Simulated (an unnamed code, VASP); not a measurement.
# One calculation of CuO, two programs

```
Cu O
1.0
     2.34465   -1.71340    0.00000
     2.34465    1.71340    0.00000
    -0.86055    0.00000    5.05944
Cu O
2 2
Direct
  0.49680 0.00320 0.50000
  0.00320 0.49680 0.00000
  0.40560 0.57140 0.75370
  0.57140 0.40560 0.25370
```

Alike in both runs: functional HSE06; k mesh 6 × 6 × 4; occupations fermi-dirac, width 0.05 eV; no spin polarisation.

```csv
,VASP,unnamed code
version,VASP 6.6.1,unnamed code
potentials or method,"VASP PAW PBE potentials, release 64 (Cu, O)",unnamed-code PAW
plane-wave cutoff (eV),520,420
valence electrons in the cell,34,50
task,single point,band structure
```

|  | VASP | unnamed code | unnamed code less VASP |
| --- | --- | --- | --- |
| gap on the k mesh at the Fermi level (eV) | none | none | - |
| pressure (GPa) | 0.7 | 0.0 | -0.63 |
| traceless stress, the component that is largest in VASP (GPa) | -1.52 | -1.39 | +0.130 |
| rms of the force components (eV/Å) | 0.408 | 0.398 | -0.0100 |

Atom by atom the forces differ by 0.022 eV/Å (rms over components). A gap of «none» marks a metal or a gap that the smearing closes. VASP's potentials hold 34 valence electrons a cell and the unnamed code's 50, so a difference there can come from the potentials and not from the codes.

The k mesh is coarse, so the values compare programs but aren't converged.

Run times:

- unnamed code: 103 s of wall time on 1 NVIDIA H100 GPU, with 2 threads of an AMD EPYC 7R13 (Zen 3).

Each time is that of a single run on a host shared with other jobs, which can slow it. A run may also have computed things that aren't shown. The unnamed code was a development build.
